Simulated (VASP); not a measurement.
# AlAs in VASP: single point with PBE+D3(BJ)

Aim: the single point of AlAs with PBE+D3(BJ).

Everything below comes from runs of VASP 6.6.1. Logs are shortened: lines on timing, memory, paths and dates and some standing lists are left out, and cuts for length are marked.

### 1 The cell of the first run

The cell holds a slab with vacuum, 16 atoms: a = 8.010 Å, b = 8.010 Å, c = 23.681 Å, α = 90.00°, β = 90.00°, γ = 120.00°.

### 2 Single point, PBE+D3(BJ)

Contents of INCAR:

```
SYSTEM = AlAs
ALGO = Normal ; DIPOL = 0.5 0.5 0.424
EDIFF = 1E-6 ; ENCUT = 400
GGA = PE ; GGA_COMPAT = .FALSE.
IDIPOL = 3 ; ISIF = 2
ISMEAR = 0 ; IVDW = 12
LASPH = .TRUE. ; LCHARG = .FALSE.
LDIPOL = .TRUE. ; LREAL = .FALSE.
LWAVE = .FALSE. ; NBANDS = 46
NELM = 120 ; NELMDL = -8
PREC = Accurate ; SIGMA = 0.05
```

Contents of KPOINTS:

```
k-points
0
G
  2 2 1
  0 0 0
```

Contents of POSCAR:

```
AlAs
1.0
    8.0103882437      0.0000000000      0.0000000000
   -4.0051941218      6.9371997132      0.0000000000
    0.0000000000      0.0000000000     23.6811841330
As Al
8 8
Direct
    0.5000000000      0.0000000000      0.3378209449
    0.5000000000      0.5000000000      0.3378209449
    0.0000000000      0.0000000000      0.3378209449
    0.0000000000      0.5000000000      0.3378209449
    0.6720205875      0.8474973601      0.4813436035
    0.6605693894      0.3191927200      0.4789488126
    0.1719425516      0.8477169636      0.4813288162
    0.1609404945      0.3195838897      0.4787916367
    0.1666666667      0.8333333333      0.3723444223
    0.1666666667      0.3333333333      0.3723444223
    0.6666666667      0.8333333333      0.3723444223
    0.6666666667      0.3333333333      0.3723444223
    0.3279194562      0.6597875788      0.4918065017
    0.3415910412      0.1804360462      0.5223377959
    0.8280226308      0.6594521881      0.4918542013
    0.8420688450      0.1804842720      0.5223399622
```

Potentials or basis: VASP PAW PBE potentials, release 64 (As, Al).

The run is started by

```sh
$ cat potpaw_PBE.64/As/POTCAR potpaw_PBE.64/Al/POTCAR > POTCAR
$ mpirun -np 1 vasp_std > vasp.out
```

OUTCAR:

```text
SYSTEM = AlAs
   EDIFF = 1E-6
   ENCUT = 400
   GGA = PE
   ISIF = 2
   ISMEAR = 0
   IVDW = 12
   LASPH = .TRUE.
   LREAL = .FALSE.
   NELM = 120
   NELMDL = -8
   PREC = Accurate
 IVDW          = 12

 ion  position               nearest neighbor table
   1  0.500  0.000  0.338-  12 2.45   9 2.45  11 2.45
   2  0.500  0.500  0.338-  11 2.45  10 2.45  12 2.45
   3  0.000  0.000  0.338-  10 2.45  11 2.45   9 2.45
   4  0.000  0.500  0.338-   9 2.45  12 2.45  10 2.45
   5  0.672  0.847  0.481-  15 2.40  13 2.40  16 2.51  11 2.58
   6  0.661  0.319  0.479-  15 2.38  14 2.45  16 2.45  12 2.53
   7  0.172  0.848  0.481-  13 2.40  15 2.40  14 2.50   9 2.58
   8  0.161  0.320  0.479-  13 2.38  16 2.45  14 2.45  10 2.52
   9  0.167  0.833  0.372-   4 2.45   1 2.45   3 2.45   7 2.58
  10  0.167  0.333  0.372-   3 2.45   2 2.45   4 2.45   8 2.52
  11  0.667  0.833  0.372-   2 2.45   3 2.45   1 2.45   5 2.58
  12  0.667  0.333  0.372-   1 2.45   4 2.45   2 2.45   6 2.53
  13  0.328  0.660  0.492-   8 2.38   7 2.40   5 2.40
  14  0.342  0.180  0.522-   6 2.45   8 2.45   7 2.50
  15  0.828  0.659  0.492-   6 2.38   7 2.40   5 2.40
  16  0.842  0.180  0.522-   8 2.45   6 2.45   5 2.51

  LATTYP: Found a hexagonal cell.
 ALAT       =     8.0103882437
 C/A-ratio  =     2.9563091591

  Lattice vectors:

 A1 = (   8.0103882437,   0.0000000000,   0.0000000000)
 A2 = (  -4.0051941218,   6.9371997132,   0.0000000000)
 A3 = (   0.0000000000,   0.0000000000,  23.6811841330)

Analysis of symmetry for initial positions (statically):
=====================================================================
 Subroutine PRICEL returns:
 Original cell was already a primitive cell.

 Routine SETGRP: Setting up the symmetry group for a
 hexagonal supercell.

 Subroutine GETGRP returns: Found  1 space group operations
 (whereof  1 operations were pure point group operations)
 out of a pool of 24 trial point group operations.

The static configuration has the point symmetry C_1 .

Analysis of symmetry for dynamics (positions and initial velocities):
=====================================================================
 Subroutine PRICEL returns:
 Original cell was already a primitive cell.

 Routine SETGRP: Setting up the symmetry group for a
 hexagonal supercell.

 Subroutine GETGRP returns: Found  1 space group operations
 (whereof  1 operations were pure point group operations)
 out of a pool of 24 trial point group operations.

The dynamic configuration has the point symmetry C_1 .

 Subroutine INISYM returns: Found  1 space group operations
 (whereof  1 operations are pure point group operations),
 and found     1 'primitive' translations

----------------------------------------------------------------------------------------

                                     Primitive cell

  volume of cell :    1315.9554

  direct lattice vectors                    reciprocal lattice vectors
     8.010388244  0.000000000  0.000000000     0.124837894  0.072075192  0.000000000
    -4.005194122  6.937199713  0.000000000     0.000000000  0.144150384  0.000000000
     0.000000000  0.000000000 23.681184133     0.000000000  0.000000000  0.042227618

  length of vectors
     8.010388244  8.010388244 23.681184133     0.144150384  0.144150384  0.042227618

  position of ions in fractional coordinates (direct lattice)
     0.500000000  0.000000000  0.337820945
     0.500000000  0.500000000  0.337820945
     0.000000000  0.000000000  0.337820945
     0.000000000  0.500000000  0.337820945
     0.672020588  0.847497360  0.481343604
     0.660569389  0.319192720  0.478948813
[... 8 lines left out ...]
     0.828022631  0.659452188  0.491854201
     0.842068845  0.180484272  0.522339962

  ion indices of the primitive-cell ions
   primitive index   ion index
                 1           1
                 2           2
                 3           3
                 4           4
                 5           5
                 6           6
[... 8 lines left out ...]
                15          15
                16          16

----------------------------------------------------------------------------------------

 KPOINTS: k-points

Automatic generation of k-mesh.
 Grid dimensions read from file:
 generate k-points for:    2    2    1

 Generating k-lattice:

  Cartesian coordinates                     Fractional coordinates (reciprocal lattice)
     0.062418947  0.036037596  0.000000000     0.500000000  0.000000000  0.000000000
     0.000000000  0.072075192  0.000000000     0.000000000  0.500000000  0.000000000
     0.000000000  0.000000000  0.042227618     0.000000000  0.000000000  1.000000000

  Length of vectors
     0.072075192  0.072075192  0.042227618

  Shift w.r.t. Gamma in fractional coordinates (k-lattice)
     0.000000000  0.000000000  0.000000000

 Subroutine IBZKPT returns following result:
 ===========================================

 Found      4 irreducible k-points:

 Following reciprocal coordinates:
            Coordinates               Weight
  0.000000  0.000000  0.000000      1.000000
  0.500000 -0.000000  0.000000      1.000000
  0.000000  0.500000  0.000000      1.000000
  0.500000  0.500000  0.000000      1.000000
   k-points           NKPTS =      4   k-points in BZ     NKDIM =      4   number of bands    NBANDS=     46
   number of dos      NEDOS =    301   number of ions     NIONS =     16
   total plane-waves  NPLWV = 466560
   dimension x,y,z NGX =    54 NGY =   54 NGZ =  160
   dimension x,y,z NGXF=   108 NGYF=  108 NGZF=  320
   ions per type =               8   8
   NGX,Y,Z   is equivalent  to a cutoff of  11.21, 11.21, 11.23 a.u.
   NGXF,Y,Z  is equivalent  to a cutoff of  22.41, 22.41, 22.46 a.u.
 SYSTEM =  AlAs
   PREC   = accura    normal or accurate (medium, high low for compatibility)
   ISTART =      0    job   : 0-new  1-cont  2-samecut
   ICHARG =      2    charge: 1-file 2-atom 10-const
   ISPIN  =      1    spin polarized calculation?
   LNONCOLLINEAR =      F non collinear calculations
   LSORBIT =      F    spin-orbit coupling
   LASPH  =      T    aspherical Exc in radial PAW
   ENCUT  =  400.0 eV  29.40 Ry    5.42 a.u.  13.06 13.06 38.62*2*pi/ulx,y,z
   NELM   =    120;   NELMIN=  2; NELMDL= -8     # of ELM steps
   EDIFF  = 0.1E-05   stopping-criterion for ELM
   LREAL  =      F    real-space projection
   EDIFFG = 0.1E-04   stopping-criterion for IOM
   NSW    =      0    number of steps for IOM
   IBRION =     -1    ionic relax: 0-MD 1-quasi-New 2-CG
   NFREE  =      0    steps in history (QN), initial steepest desc. (CG)
   ISIF   =      2    stress and relaxation
   ISYM   =      2    0-nonsym 1-usesym 2-fastsym
   POTIM  = 0.5000    time-step for ionic-motion
   TEBEG  =    0.0;   TEEND  =   0.0 temperature during run
   PSTRESS=    0.0 pullay stress
   NELECT =      64.0000    total number of electrons
   NUPDOWN=      -1.0000    fix difference up-down
   EMIN   =  10.00;   EMAX   =-10.00  energy-range for DOS
   EFERMI =   0.00;   METHOD = LEGACY
   ISMEAR =     0;   SIGMA  =   0.05  broadening in eV -4-tet -1-fermi 0-gaus
   EFERMI_NEDOS =   21; number of points for ismear=-14 and -15
   IALGO  =     38    algorithm
   IMIX   =      4    mixing-type and parameters
     AMIX     =   0.40;   BMIX     =  1.00
     AMIX_MAG =   1.60;   BMIX_MAG =  1.00
  volume/ion in A,a.u.               =      82.25       555.03
  Fermi-wavevector in a.u.,A,eV,Ry     =   0.597569  1.129241  4.858480  0.357088
  Thomas-Fermi vector in A             =   1.648344
   LORBIT       =      0    0 simple, 1 ext, 2 COOP (PROOUT), +10 PAW based schemes
   GGA     = PE    functional components
   LHFCALC =     F    Hartree Fock is set to
   AEXX    =    0.0000 exact exchange contribution
   IVDW    =    12    specifies the selected vdW correction
   LEPSILON=     F    determine dielectric tensor
   LRPA    =     F    only Hartree local field effects (RPA)
 non-spin polarized calculation
 Gauss-broadening in eV      SIGMA  =   0.05
  energy-cutoff  :      400.00
  volume of cell :     1315.96
 maximum number of plane-waves:     23936
 NGX is ok and might be reduce to    54

 number of electron      63.9999997 magnetization

 dipolmoment           0.000000      0.000000     -0.644465 electrons x Angstroem

 Free energy of the ion-electron system (eV)
  ---------------------------------------------------
  ext. energy  EPLUGINS =         0.00000000
  ---------------------------------------------------
  free energy    TOTEN  =       -67.09798883 eV

  energy without entropy =      -67.07982602  energy(sigma->0) =      -67.08890742

 E-fermi :  -2.0539     XC(G=0):  -3.1243

 val. band max:       -2.0777064947   @ k =   0.0000   0.0000   0.0000
 cond. band min:      -2.0529692764   @ k =   0.0000   0.5000   0.0000
 fundamental gap:      0.0247372183
 Fermi energy:        -2.0538661924

 k-point     1 :       0.0000    0.0000    0.0000
  band No.  band energies     occupation
      1     -14.4521      2.00000
      2     -13.4020      2.00000
      3     -13.3300      2.00000
      4     -13.2587      2.00000
      5     -12.7106      2.00000
      6     -11.7021      2.00000
[... 36 lines left out ...]
     43       0.6708      0.00000
     44       0.7026      0.00000

 k-point     2 :       0.5000   -0.0000    0.0000
  band No.  band energies     occupation
      1     -13.9900      2.00000
      2     -13.9843      2.00000
      3     -13.3507      2.00000
      4     -13.3450      2.00000
      5     -12.2541      2.00000
      6     -12.2539      2.00000
[... 36 lines left out ...]
     43       1.6039      0.00000
     44       1.6051      0.00000

 k-point     3 :       0.0000    0.5000    0.0000
  band No.  band energies     occupation
      1     -14.0258      2.00000
      2     -13.9402      2.00000
      3     -13.4246      2.00000
      4     -13.2788      2.00000
      5     -12.3128      2.00000
      6     -12.1793      2.00000
[... 36 lines left out ...]
     43       1.3893      0.00000
     44       1.6189      0.00000

 k-point     4 :       0.5000    0.5000    0.0000
  band No.  band energies     occupation
      1     -13.9876      2.00000
      2     -13.9862      2.00000
      3     -13.3492      2.00000
      4     -13.3473      2.00000
      5     -12.2542      2.00000
      6     -12.2538      2.00000
[... 36 lines left out ...]
     43       1.6015      0.00000
     44       1.6024      0.00000
 [bands above 44 left out]

------------------------ aborting loop because EDIFF is reached ----------------------------------------

 vacuum level on the upper side and lower side of the slab       (xc-potential included)        -1.152         0.887

 Edisp (eV)   -3.39397

 E8    (eV) :    -1.5550

  FORCE on cell =-STRESS in cart. coord.  units (eV):
  Direction    XX          YY          ZZ          XY          YZ          ZX
  --------------------------------------------------------------------------------------
  -------------------------------------------------------------------------------------
  Total      -0.08303    -0.86528    -0.00162     0.03498    -0.49447    -0.08631
  in kB      -0.10109    -1.05348    -0.00198     0.04259    -0.60202    -0.10509
  external pressure =       -0.39 kB  Pullay stress =        0.00 kB

 VOLUME and BASIS-vectors are now :
 -----------------------------------------------------------------------------
  energy-cutoff  :      400.00
  volume of cell :     1315.96
      direct lattice vectors                 reciprocal lattice vectors
     8.010388244  0.000000000  0.000000000     0.124837894  0.072075192  0.000000000
    -4.005194122  6.937199713  0.000000000     0.000000000  0.144150384  0.000000000
     0.000000000  0.000000000 23.681184133     0.000000000  0.000000000  0.042227618

 POSITION                                       TOTAL-FORCE (eV/Angst)
 -----------------------------------------------------------------------------------
      4.00519      0.00000      8.00000        -0.002646     -0.041529      0.325565
      2.00260      3.46860      8.00000        -0.000163      0.065293      0.501817
      0.00000      0.00000      8.00000        -0.002237     -0.041507      0.324555
     -2.00260      3.46860      8.00000        -0.000373      0.065816      0.502652
      1.98875      5.87926     11.39879         0.020812      0.303688      0.461974
      4.01299      2.21430     11.34208         0.038333     -0.228388      0.680072
[... 8 lines left out ...]
      3.99155      4.57475     11.64769        -0.011985      0.211965     -0.118940
      6.02242      1.25206     12.36963        -0.051955     -0.292910     -0.538925
 -----------------------------------------------------------------------------------
    total drift:                                0.000090     -0.000006      0.001411

  FREE ENERGIE OF THE ION-ELECTRON SYSTEM (eV)
  ---------------------------------------------------
  free  energy   TOTEN  =       -70.4919580691 eV

  energy  without entropy=      -70.4737952654  energy(sigma->0) =      -70.48287667

 vacuum level on the upper side and lower side of the slab         1.328         3.418
```

Wall time 6.5 min (1 thread of AMD EPYC 7R13 (Zen 3), shared host); peak memory 0.88 GiB.

What came out:

```yaml
Free_energy: -70.4920 eV
Largest_force: 0.832 eV/Å
Band_gap_on_the_k_mesh: 0.02 eV
Dispersion_energy_per_atom: -0.212 eV
```

Forces in eV/Å, atoms in the order of the input:
```
As  -0.003 -0.042  0.326
As   0.000  0.065  0.502
As  -0.002 -0.042  0.325
As   0.000  0.066  0.503
As   0.021  0.304  0.462
As   0.038 -0.228  0.680
As   0.019  0.299  0.459
As   0.022 -0.231  0.697
Al   0.002  0.192 -0.529
Al   0.000 -0.211 -0.805
Al   0.002  0.192 -0.525
Al   0.000 -0.211 -0.788
Al   0.007  0.214 -0.118
Al  -0.042 -0.286 -0.529
Al  -0.012  0.212 -0.119
Al  -0.052 -0.293 -0.539
```

Levels at points of the mesh, in eV from the valence-band top:
```
           k point  band 29  band 30  band 31  band 32  band 33  band 34  band 35  band 36
(0.00, 0.00, 0.00)    -0.77    -0.71     0.00     0.00     0.32     0.33     0.73     0.95
(0.50, 0.00, 0.00)    -0.64    -0.64    -0.35    -0.35     0.18     0.19     1.33     1.33
(0.00, 0.50, 0.00)    -0.67    -0.58    -0.46    -0.25     0.02     0.36     1.09     1.53
(0.50, 0.50, 0.00)    -0.64    -0.64    -0.35    -0.34     0.18     0.19     1.33     1.33
```

Caveat: the k points lie up to 0.45 Å⁻¹ apart; semilocal functionals underestimate gaps, and a narrow one can read as zero.
